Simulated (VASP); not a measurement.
# CsI (P1) in VASP: single point with PBEsol

Aim: the single point of CsI with PBEsol.

Everything below comes from runs of VASP 6.6.1. Logs are shortened: lines on timing, memory, paths and dates and some standing lists are left out, and cuts for length are marked.

## 1. The cell of the first run

The typed cell holds 8 atoms: a = 5.403 Å, b = 10.797 Å, c = 10.802 Å, α = 60.00°, β = 60.04°, γ = 60.03°.

## 2. Single point, PBEsol

The input, INCAR:

```
SYSTEM = CsI
ALGO = Normal ; EDIFF = 1E-6
ENCUT = 500 ; GGA = PS
GGA_COMPAT = .False. ; ISIF = 2
ISMEAR = -1 ; LASPH = .True.
LCHARG = .True. ; LELF = .True.
LREAL = .False. ; LVHAR = .True.
LWAVE = .False. ; NBANDS = 42
NELM = 120 ; PREC = Accurate
SIGMA = 0.05
```

The input, KPOINTS:

```
k-points
0
Gamma
  4 4 4
  0 0 0
```

The input, POSCAR:

```
CsI
1.0
   -0.0031077803      3.8207033361      3.8204256863
    7.6350924360      0.0009096898      7.6335879440
    7.6382803938      7.6374070109     -0.0023203795
Cs I
4 4
Direct
   -0.0136108594     -0.0016865343      0.0076201718
   -0.0136589257     -0.0020237335      0.5078179650
   -0.0137485596      0.4978764781      0.0080369884
   -0.0135761730      0.4983419551      0.5076384397
    0.4862117043      0.2479912678      0.2579638348
    0.4864846403      0.2482399950      0.7576261130
    0.4865306376      0.7482509472      0.2575949874
    0.4861313259      0.7480279316      0.7579259314
```

Potentials or basis: VASP PAW PBE potentials, release 64 (Cs_sv, I).

Command:

```
$ cat potpaw_PBE.64/Cs_sv/POTCAR potpaw_PBE.64/I/POTCAR > POTCAR
$ mpirun -np 1 vasp_std > vasp.out
```

OUTCAR:

```text
SYSTEM = CsI
   EDIFF = 1E-6
   ENCUT = 500
   GGA = PS
   ISIF = 2
   ISMEAR = -1
   LASPH = .True.
   LREAL = .False.
   NELM = 120
   PREC = Accurate

 ion  position               nearest neighbor table
   1  0.986  0.998  0.008-
   2  0.986  0.998  0.508-
   3  0.986  0.498  0.008-
   4  0.986  0.498  0.508-
   5  0.486  0.248  0.258-
   6  0.486  0.248  0.758-
   7  0.487  0.748  0.258-
   8  0.486  0.748  0.758-

  LATTYP: Found a triclinic cell.
 ALAT       =     9.3527072256
 B/A-ratio  =     1.1546626890
 C/A-ratio  =     0.5777038578
 COS(alpha) =     0.0000747325
 COS(beta)  =     0.0009920760
 COS(gamma) =     0.5768447441

  Lattice vectors:

 A1 = (   7.6382002163,  -3.8197936463,   3.8131622577)
 A2 = (  -0.0031879578,  -7.6364973211,   7.6359083235)
 A3 = (   0.0031077803,  -3.8207033361,  -3.8204256863)

Analysis of symmetry for initial positions (statically):
=====================================================================
 Subroutine PRICEL returns:
 Original cell was already a primitive cell.

 Routine SETGRP: Setting up the symmetry group for a
 triclinic supercell.

 Subroutine GETGRP returns: Found  1 space group operations
 (whereof  1 operations were pure point group operations)
 out of a pool of  2 trial point group operations.

The static configuration has the point symmetry C_1 .

Analysis of symmetry for dynamics (positions and initial velocities):
=====================================================================
 Subroutine PRICEL returns:
 Original cell was already a primitive cell.

 Routine SETGRP: Setting up the symmetry group for a
 triclinic supercell.

 Subroutine GETGRP returns: Found  1 space group operations
 (whereof  1 operations were pure point group operations)
 out of a pool of  2 trial point group operations.

The dynamic configuration has the point symmetry C_1 .

 Subroutine INISYM returns: Found  1 space group operations
 (whereof  1 operations are pure point group operations),
 and found     1 'primitive' translations

----------------------------------------------------------------------------------------

                                     Primitive cell

  volume of cell :     445.7758

  direct lattice vectors                    reciprocal lattice vectors
    -0.003107780  3.820703336  3.820425686    -0.130785080  0.130839774  0.130795264
     7.635092436  0.000909690  7.633587944     0.065474647 -0.065462228  0.065520247
     7.638280394  7.637407011 -0.002320380     0.065418987  0.065488141 -0.065439685

  length of vectors
     5.403095045 10.796587527 10.801542418     0.226563865  0.113424581  0.113360896

  position of ions in fractional coordinates (direct lattice)
     0.986389141  0.998313466  0.007620172
     0.986341074  0.997976266  0.507817965
     0.986251440  0.497876478  0.008036988
     0.986423827  0.498341955  0.507638440
     0.486211704  0.247991268  0.257963835
     0.486484640  0.248239995  0.757626113
     0.486530638  0.748250947  0.257594987
     0.486131326  0.748027932  0.757925931

  ion indices of the primitive-cell ions
   primitive index   ion index
                 1           1
                 2           2
                 3           3
                 4           4
                 5           5
                 6           6
                 7           7
                 8           8

----------------------------------------------------------------------------------------

 KPOINTS: k-points

Automatic generation of k-mesh.
 Grid dimensions read from file:
 generate k-points for:    4    4    4

 Generating k-lattice:

  Cartesian coordinates                     Fractional coordinates (reciprocal lattice)
    -0.032696270  0.032709944  0.032698816     0.250000000  0.000000000 -0.000000000
     0.016368662 -0.016365557  0.016380062    -0.000000000  0.250000000 -0.000000000
     0.016354747  0.016372035 -0.016359921     0.000000000  0.000000000  0.250000000

  Length of vectors
     0.056640966  0.028356145  0.028340224

  Shift w.r.t. Gamma in fractional coordinates (k-lattice)
     0.000000000  0.000000000  0.000000000

 Subroutine IBZKPT returns following result:
 ===========================================

 Found     36 irreducible k-points:

 Following reciprocal coordinates:
            Coordinates               Weight
  0.000000  0.000000  0.000000      1.000000
  0.250000  0.000000 -0.000000      2.000000
  0.500000  0.000000 -0.000000      1.000000
  0.000000  0.250000  0.000000      2.000000
  0.250000  0.250000 -0.000000      2.000000
  0.500000  0.250000 -0.000000      2.000000
[... 16 lines left out ...]
 -0.000000 -0.250000  0.250000      2.000000
  0.250000 -0.250000  0.250000      2.000000
 [... further k-points ...]
   k-points           NKPTS =     36   k-points in BZ     NKDIM =     36   number of bands    NBANDS=     42
   number of dos      NEDOS =    301   number of ions     NIONS =      8
   total plane-waves  NPLWV = 256000
   dimension x,y,z NGX =    40 NGY =   80 NGZ =   80
   dimension x,y,z NGXF=    80 NGYF=  160 NGZF=  160
   ions per type =               4   4
   NGX,Y,Z   is equivalent  to a cutoff of  12.31, 12.32, 12.31 a.u.
   NGXF,Y,Z  is equivalent  to a cutoff of  24.61, 24.64, 24.63 a.u.
 SYSTEM =  CsI
   PREC   = accura    normal or accurate (medium, high low for compatibility)
   ISTART =      0    job   : 0-new  1-cont  2-samecut
   ICHARG =      2    charge: 1-file 2-atom 10-const
   ISPIN  =      1    spin polarized calculation?
   LNONCOLLINEAR =      F non collinear calculations
   LSORBIT =      F    spin-orbit coupling
   LASPH  =      T    aspherical Exc in radial PAW
   ENCUT  =  500.0 eV  36.75 Ry    6.06 a.u.   9.85 19.68 19.69*2*pi/ulx,y,z
   NELM   =    120;   NELMIN=  2; NELMDL= -5     # of ELM steps
   EDIFF  = 0.1E-05   stopping-criterion for ELM
   LREAL  =      F    real-space projection
   EDIFFG = 0.1E-04   stopping-criterion for IOM
   NSW    =      0    number of steps for IOM
   IBRION =     -1    ionic relax: 0-MD 1-quasi-New 2-CG
   NFREE  =      0    steps in history (QN), initial steepest desc. (CG)
   ISIF   =      2    stress and relaxation
   ISYM   =      2    0-nonsym 1-usesym 2-fastsym
   POTIM  = 0.5000    time-step for ionic-motion
   TEBEG  =    0.0;   TEEND  =   0.0 temperature during run
   PSTRESS=    0.0 pullay stress
   NELECT =      64.0000    total number of electrons
   NUPDOWN=      -1.0000    fix difference up-down
   EMIN   =  10.00;   EMAX   =-10.00  energy-range for DOS
   EFERMI =   0.00;   METHOD = LEGACY
   ISMEAR =    -1;   SIGMA  =   0.05  broadening in eV -4-tet -1-fermi 0-gaus
   EFERMI_NEDOS =   21; number of points for ismear=-14 and -15
   IALGO  =     38    algorithm
   IMIX   =      4    mixing-type and parameters
     AMIX     =   0.40;   BMIX     =  1.00
     AMIX_MAG =   1.60;   BMIX_MAG =  1.00
  volume/ion in A,a.u.               =      55.72       376.03
  Fermi-wavevector in a.u.,A,eV,Ry     =   0.857227  1.619925  9.998087  0.734839
  Thomas-Fermi vector in A             =   1.974249
   LORBIT       =      0    0 simple, 1 ext, 2 COOP (PROOUT), +10 PAW based schemes
   GGA     = PS    functional components
   LHFCALC =     F    Hartree Fock is set to
   AEXX    =    0.0000 exact exchange contribution
   IVDW    =     0    specifies the selected vdW correction
   LEPSILON=     F    determine dielectric tensor
   LRPA    =     F    only Hartree local field effects (RPA)
 non-spin polarized calculation
  energy-cutoff  :      500.00
  volume of cell :      445.78
 maximum number of plane-waves:     11349
   NGX = 19   NGY = 39   NGZ = 39

 number of electron      64.0000001 magnetization

 Free energy of the ion-electron system (eV)
  ---------------------------------------------------
  ext. energy  EPLUGINS =         0.00000000
  ---------------------------------------------------
  free energy    TOTEN  =       -23.06996826 eV

  energy without entropy =      -23.06996826  energy(sigma->0) =      -23.06996826

 E-fermi :   0.6208     XC(G=0):  -7.1455

 val. band max:       -0.5510796045   @ k =   0.0000   0.0000   0.0000
 cond. band min:       3.3465873713   @ k =   0.0000   0.0000   0.0000
 fundamental gap:      3.8976669758
 Fermi energy:         0.6208230716

 k-point     1 :       0.0000    0.0000    0.0000
  band No.  band energies     occupation
      1     -20.3714      2.00000
      2     -20.3605      2.00000
      3     -20.3605      2.00000
      4     -20.3575      2.00000
      5     -10.8852      2.00000
      6     -10.8850      2.00000
[... 34 lines left out ...]
     41       5.6360      0.00000
     42       5.6366      0.00000

 k-point     2 :       0.2500    0.0000   -0.0000
  band No.  band energies     occupation
      1     -20.3660      2.00000
      2     -20.3591      2.00000
      3     -20.3590      2.00000
      4     -20.3589      2.00000
      5     -10.8581      2.00000
      6     -10.8420      2.00000
[... 34 lines left out ...]
     41       5.6985      0.00000
     42       5.6990      0.00000

 k-point     3 :       0.5000    0.0000   -0.0000
  band No.  band energies     occupation
      1     -20.3605      2.00000
      2     -20.3605      2.00000
      3     -20.3575      2.00000
      4     -20.3575      2.00000
      5     -10.8855      2.00000
      6     -10.8851      2.00000
[... 34 lines left out ...]
     41       6.4736      0.00000
     42       6.4737      0.00000

 k-point     4 :       0.0000    0.2500    0.0000
  band No.  band energies     occupation
      1     -20.3699      2.00000
      2     -20.3621      2.00000
      3     -20.3601      2.00000
      4     -20.3579      2.00000
      5     -10.8771      2.00000
      6     -10.8725      2.00000
[... 844 lines left out ...]
     41       5.7435      0.00000
     42       6.2600      0.00000

 k-point    23 :      -0.0000   -0.2500    0.2500
  band No.  band energies     occupation
      1     -20.3675      2.00000
      2     -20.3624      2.00000
      3     -20.3624      2.00000
      4     -20.3576      2.00000
      5     -10.8630      2.00000
      6     -10.8628      2.00000
[... 34 lines left out ...]
     41       5.7055      0.00000
     42       6.0746      0.00000

 k-point    24 :       0.2500   -0.2500    0.2500
  band No.  band energies     occupation
      1     -20.3634      2.00000
      2     -20.3631      2.00000
      3     -20.3584      2.00000
      4     -20.3582      2.00000
      5     -10.8517      2.00000
      6     -10.8512      2.00000
[... 34 lines left out ...]
     41       6.1574      0.00000
     42       6.1619      0.00000

 [... further k-points ...]
[... 5 lines left out ...]
  --------------------------------------------------------------------------------------
  -------------------------------------------------------------------------------------
  Total        0.0723730      0.0802279      0.0851248      0.0023208     -0.0033783      0.0074873
  in kB        0.2601182      0.2883499      0.3059497      0.0083414     -0.0121420      0.0269102
  external PRESSURE =       0.2848059 kB  Pullay stress =       0.0000000 kB

 VOLUME and BASIS-vectors are now :
 -----------------------------------------------------------------------------
  energy-cutoff  :      500.00
  volume of cell :      445.78
      direct lattice vectors                 reciprocal lattice vectors
    -0.003107780  3.820703336  3.820425686    -0.130785080  0.130839774  0.130795264
     7.635092436  0.000909690  7.633587944     0.065474647 -0.065462228  0.065520247
     7.638280394  7.637407011 -0.002320380     0.065418987  0.065488141 -0.065439685

 POSITION                                       TOTAL-FORCE (eV/Angst)
 -----------------------------------------------------------------------------------
      7.67736      3.82781     11.38912        -0.000480      0.000378     -0.000237
     11.49543      7.64784     11.38520         0.000936      0.000518     -0.000397
      3.85966      3.83001      7.56847        -0.000330     -0.001571      0.001458
      7.67931      7.64633      7.57152        -0.000102      0.000451     -0.000937
      3.86233      3.82807      3.75000        -0.000154     -0.000128      0.000060
      7.68078      7.64524      3.75178         0.000118     -0.000189      0.000190
      7.67904      3.82693      7.57000         0.000215     -0.000065     -0.000150
     11.49900      7.64663      7.56561        -0.000203      0.000606      0.000013
 -----------------------------------------------------------------------------------
    total drift:                                0.000149     -0.000236      0.000272

  FREE ENERGIE OF THE ION-ELECTRON SYSTEM (eV)
  ---------------------------------------------------
  free  energy   TOTEN  =       -23.0699682637 eV

  energy  without entropy=      -23.0699682637  energy(sigma->0) =      -23.06996826
```

Run time: 23 min. Hardware: 1 thread of Intel Xeon 8259CL, shared host; peak memory 0.87 GiB.

What came out:

- Free energy: -23.0700 eV
- Pressure: 0.0 GPa
- Band gap on the k mesh: 3.90 eV

Forces on the atoms (eV/Å):
```
Cs   0.000  0.000  0.000
Cs   0.001  0.001  0.000
Cs   0.000 -0.002  0.001
Cs   0.000  0.000 -0.001
I    0.000  0.000  0.000
I    0.000  0.000  0.000
I    0.000  0.000  0.000
I    0.000  0.001  0.000
```

Caveat: the PAW data sets were made with another functional, which shifts forces and pressure a little; spin-orbit coupling is left out, which moves the levels of the heavy elements. A k mesh can miss the band edges.
